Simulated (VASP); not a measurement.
# Cr (Im-3m) in VASP: further runs, part 3 of 3

VASP 6.6.1. The steps go on from the part before.

### Step 4. Single point, LDA

Input file INCAR:

```
PREC = Accurate ; ENCUT = 500
EDIFF = 1E-6 ; ISMEAR = 0
SIGMA = 1.0 ; LREAL = False
LASPH = True ; NELM = 120
ALGO = Normal ; ISIF = 2
LWAVE = False ; LCHARG = False
NBANDS = 12 ; GGA_COMPAT = False
```

Input file KPOINTS:

```
regular mesh
0
Gamma
  16 16 16
```

Input file POSCAR:

```
Cr
1.0
   -1.3942485114      1.3942485114      1.3942485114
    1.3942485114     -1.3942485114      1.3942485114
    1.3942485114      1.3942485114     -1.3942485114
Cr
1
Direct
    0.0000000000      0.0000000000      0.0000000000
```

Potentials or basis: VASP PAW LDA potentials, release 64 (Cr_pv).

On the command line:

```console
$ cat potpaw_LDA.64/Cr_pv/POTCAR > POTCAR
$ mpirun -np 1 vasp_std > vasp.out
```

OUTCAR:

```text
PREC = Accurate
   ENCUT = 500
   EDIFF = 1E-6
   ISMEAR = 0
   LREAL = False
   LASPH = True
   NELM = 120
   ISIF = 2

 ion  position               nearest neighbor table
   1  0.000  0.000  0.000-

  LATTYP: Found a body centered cubic cell.
 ALAT       =     2.7884970228

  Lattice vectors:

 A1 = (  -1.3942485114,   1.3942485114,   1.3942485114)
 A2 = (   1.3942485114,  -1.3942485114,   1.3942485114)
 A3 = (   1.3942485114,   1.3942485114,  -1.3942485114)

Analysis of symmetry for initial positions (statically):
=====================================================================
 Subroutine PRICEL returns:
 Original cell was already a primitive cell.

 Routine SETGRP: Setting up the symmetry group for a
 body centered cubic supercell.

 Subroutine GETGRP returns: Found 48 space group operations
 (whereof 48 operations were pure point group operations)
 out of a pool of 48 trial point group operations.

The static configuration has the point symmetry O_h .

Analysis of symmetry for dynamics (positions and initial velocities):
=====================================================================
 Subroutine PRICEL returns:
 Original cell was already a primitive cell.

 Routine SETGRP: Setting up the symmetry group for a
 body centered cubic supercell.

 Subroutine GETGRP returns: Found 48 space group operations
 (whereof 48 operations were pure point group operations)
 out of a pool of 48 trial point group operations.

The dynamic configuration has the point symmetry O_h .

 Subroutine INISYM returns: Found 48 space group operations
 (whereof 48 operations are pure point group operations),
 and found     1 'primitive' translations

----------------------------------------------------------------------------------------

                                     Primitive cell

  volume of cell :      10.8413

  direct lattice vectors                    reciprocal lattice vectors
    -1.394248511  1.394248511  1.394248511     0.000000000  0.358616126  0.358616126
     1.394248511 -1.394248511  1.394248511     0.358616126  0.000000000  0.358616126
     1.394248511  1.394248511 -1.394248511     0.358616126  0.358616126  0.000000000

  length of vectors
     2.414909260  2.414909260  2.414909260     0.507159789  0.507159789  0.507159789

  position of ions in fractional coordinates (direct lattice)
     0.000000000  0.000000000  0.000000000

  ion indices of the primitive-cell ions
   primitive index   ion index
                 1           1

----------------------------------------------------------------------------------------

 KPOINTS: regular mesh

Automatic generation of k-mesh.
 Grid dimensions read from file:
 generate k-points for:   16   16   16

 Generating k-lattice:

  Cartesian coordinates                     Fractional coordinates (reciprocal lattice)
     0.000000000  0.022413508  0.022413508     0.062500000  0.000000000  0.000000000
     0.022413508  0.000000000  0.022413508     0.000000000  0.062500000  0.000000000
     0.022413508  0.022413508  0.000000000     0.000000000  0.000000000  0.062500000

  Length of vectors
     0.031697487  0.031697487  0.031697487

  Shift w.r.t. Gamma in fractional coordinates (k-lattice)
     0.000000000  0.000000000  0.000000000

 Subroutine IBZKPT returns following result:
 ===========================================

 Found    145 irreducible k-points:

 Following reciprocal coordinates:
            Coordinates               Weight
  0.000000  0.000000  0.000000      1.000000
  0.062500  0.000000  0.000000     12.000000
  0.125000  0.000000  0.000000     12.000000
  0.187500  0.000000  0.000000     12.000000
  0.250000  0.000000  0.000000     12.000000
  0.312500  0.000000  0.000000     12.000000
[... 16 lines left out ...]
  0.187500  0.187500  0.000000     24.000000
  0.250000  0.187500  0.000000     48.000000
 [... further k-points ...]
   k-points           NKPTS =    145   k-points in BZ     NKDIM =    145   number of bands    NBANDS=     12
   number of dos      NEDOS =    301   number of ions     NIONS =      1
   total plane-waves  NPLWV =   5832
   dimension x,y,z NGX =    18 NGY =   18 NGZ =   18
   dimension x,y,z NGXF=    36 NGYF=   36 NGZF=   36
   ions per type =               1
   NGX,Y,Z   is equivalent  to a cutoff of  12.39, 12.39, 12.39 a.u.
   NGXF,Y,Z  is equivalent  to a cutoff of  24.78, 24.78, 24.78 a.u.
 SYSTEM =  unknown system
   PREC   = accura    normal or accurate (medium, high low for compatibility)
   ISTART =      0    job   : 0-new  1-cont  2-samecut
   ICHARG =      2    charge: 1-file 2-atom 10-const
   ISPIN  =      1    spin polarized calculation?
   LNONCOLLINEAR =      F non collinear calculations
   LSORBIT =      F    spin-orbit coupling
   LASPH  =      T    aspherical Exc in radial PAW
   ENCUT  =  500.0 eV  36.75 Ry    6.06 a.u.   4.40  4.40  4.40*2*pi/ulx,y,z
   NELM   =    120;   NELMIN=  2; NELMDL= -5     # of ELM steps
   EDIFF  = 0.1E-05   stopping-criterion for ELM
   LREAL  =      F    real-space projection
   EDIFFG = 0.1E-04   stopping-criterion for IOM
   NSW    =      0    number of steps for IOM
   IBRION =     -1    ionic relax: 0-MD 1-quasi-New 2-CG
   NFREE  =      0    steps in history (QN), initial steepest desc. (CG)
   ISIF   =      2    stress and relaxation
   ISYM   =      2    0-nonsym 1-usesym 2-fastsym
   POTIM  = 0.5000    time-step for ionic-motion
   TEBEG  =    0.0;   TEEND  =   0.0 temperature during run
   PSTRESS=    0.0 pullay stress
   NELECT =      12.0000    total number of electrons
   NUPDOWN=      -1.0000    fix difference up-down
   EMIN   =  10.00;   EMAX   =-10.00  energy-range for DOS
   EFERMI =   0.00;   METHOD = LEGACY
   ISMEAR =     0;   SIGMA  =   1.00  broadening in eV -4-tet -1-fermi 0-gaus
   EFERMI_NEDOS =   21; number of points for ismear=-14 and -15
   IALGO  =     38    algorithm
   IMIX   =      4    mixing-type and parameters
     AMIX     =   0.40;   BMIX     =  1.00
     AMIX_MAG =   1.60;   BMIX_MAG =  1.00
  volume/ion in A,a.u.               =      10.84        73.16
  Fermi-wavevector in a.u.,A,eV,Ry     =   1.693460  3.200176 39.018901  2.867808
  Thomas-Fermi vector in A             =   2.774862
   LORBIT       =      0    0 simple, 1 ext, 2 COOP (PROOUT), +10 PAW based schemes
   GGA     = CA    functional components
   LHFCALC =     F    Hartree Fock is set to
   AEXX    =    0.0000 exact exchange contribution
   IVDW    =     0    specifies the selected vdW correction
   LEPSILON=     F    determine dielectric tensor
   LRPA    =     F    only Hartree local field effects (RPA)
 non-spin polarized calculation
 Gauss-broadening in eV      SIGMA  =   1.00
  energy-cutoff  :      500.00
  volume of cell :       10.84
 maximum number of plane-waves:       285
 NGX is ok and might be reduce to    18
   NGX =  9   NGY =  9   NGZ =  9

 number of electron      12.0000011 magnetization

 Free energy of the ion-electron system (eV)
  ---------------------------------------------------
  ext. energy  EPLUGINS =         0.00000000
  ---------------------------------------------------
  free energy    TOTEN  =       -10.84044738 eV

  energy without entropy =      -10.33903567  energy(sigma->0) =      -10.58974152

 E-fermi :  11.6501     XC(G=0): -14.3688

 val. band max:       11.6423946656   @ k =  -0.1875   0.1875   0.1250
 cond. band min:      11.6607599015   @ k =  -0.1250   0.1875   0.0625
 fundamental gap:      0.0183652359
 Fermi energy:        11.6501142652

 k-point     1 :       0.0000    0.0000    0.0000
  band No.  band energies     occupation
      1     -30.4085      2.00000
      2     -30.4085      2.00000
      3     -30.4085      2.00000
      4       3.7292      2.00000
      5      10.7958      1.77301
      6      10.7958      1.77301
      7      10.7958      1.77301
      8      12.9910      0.05791
      9      12.9910      0.05791
     10      17.2558      0.00000
     11      34.5448      0.00000
     12      34.5448      0.00000

 k-point     2 :       0.0625    0.0000    0.0000
  band No.  band energies     occupation
      1     -30.4554      2.00000
      2     -30.4227      2.00000
      3     -30.4091      2.00000
      4       3.9116      2.00000
      5      10.7218      1.81077
      6      10.7834      1.77969
      7      10.9242      1.69538
      8      12.9073      0.07542
      9      12.9961      0.05698
     10      17.2555      0.00000
     11      34.2062      0.00000
     12      34.5140      0.00000
[... 316 lines left out ...]
 k-point    24 :       0.2500    0.1875    0.0000
  band No.  band energies     occupation
      1     -31.3136      2.00000
      2     -30.7744      2.00000
      3     -30.5064      2.00000
      4       7.8346      2.00000
      5       9.3544      1.99883
      6      10.0645      1.97506
      7      12.6382      0.16231
      8      13.4964      0.00903
      9      15.3510      0.00000
     10      17.2551      0.00000
     11      26.3291      0.00000
     12      27.9454      0.00000

 [... further k-points ...]
[... 5 lines left out ...]
  --------------------------------------------------------------------------------------
  -------------------------------------------------------------------------------------
  Total        0.2999512      0.2999512      0.2999512     -0.0000000     -0.0000000      0.0000000
  in kB       44.3282500     44.3282500     44.3282500     -0.0000000     -0.0000000      0.0000000
  external PRESSURE =      44.3282500 kB  Pullay stress =       0.0000000 kB

 VOLUME and BASIS-vectors are now :
 -----------------------------------------------------------------------------
  energy-cutoff  :      500.00
  volume of cell :       10.84
      direct lattice vectors                 reciprocal lattice vectors
    -1.394248511  1.394248511  1.394248511     0.000000000  0.358616126  0.358616126
     1.394248511 -1.394248511  1.394248511     0.358616126  0.000000000  0.358616126
     1.394248511  1.394248511 -1.394248511     0.358616126  0.358616126  0.000000000

 POSITION                                       TOTAL-FORCE (eV/Angst)
 -----------------------------------------------------------------------------------
      0.00000      0.00000      0.00000        -0.000000     -0.000000      0.000000
 -----------------------------------------------------------------------------------
    total drift:                                0.000000     -0.000000      0.000000

  FREE ENERGIE OF THE ION-ELECTRON SYSTEM (eV)
  ---------------------------------------------------
  free  energy   TOTEN  =       -10.8404473765 eV

  energy  without entropy=      -10.3390356686  energy(sigma->0) =      -10.58974152
```

stdout:

```text
POSCAR found type information on POSCAR Cr
 POSCAR found :  1 types and       1 ions
 scaLAPACK will be used
 LDA part: xc-table for (Slater(with rela. corr.)+CA(PZ))
 , standard interpolation
 POSCAR, INCAR and KPOINTS ok, starting setup
 FFT: planning ... GRIDC
 FFT: planning ... GRID_SOFT
 FFT: planning ... GRID
 WAVECAR not read
 entering main loop
```

It took 23 s on 1 thread of AMD EPYC 7R13, shared host; peak memory 0.09 GiB.

Results:

| Property | Result |
| --- | --- |
| Free energy | -10.8404 eV |
| Pressure | 4.4 GPa |
| Band gap on the k mesh | zero (bands 6 and 7 overlap by 3.72 eV) |

Caveat: the cell stands under pressure; so wide a smearing shifts energies and pressures; an empty level that is flat over the whole mesh can mark a ghost state of the potentials, or a narrow d or f band; the run has no spin polarisation. Spin polarisation is off, so any magnetic state and its effect on volume and gap are missing.

### Step 5. Summary

```csv
smearing,gap on the mesh (eV),pressure (GPa)
gaussian 0.3 eV,none,0.1
gaussian 0.6 eV,none,1.0
gaussian 1 eV,none,4.4
```

Alike in all rows: task single point; level LDA; potentials or basis VASP PAW LDA potentials, release 64 (Cr_pv); no spin polarisation; cell as given; k mesh 16 × 16 × 16; cutoff (eV) 500.

Caveats: so wide a smearing shifts energies and pressures; an empty level that is flat over the whole mesh can mark a ghost state of the potentials, or a narrow d or f band; the run has no spin polarisation; the cell stands under pressure (at least some runs).

Total energies depend on the potentials used, so only differences within one code and one set of settings carry meaning.
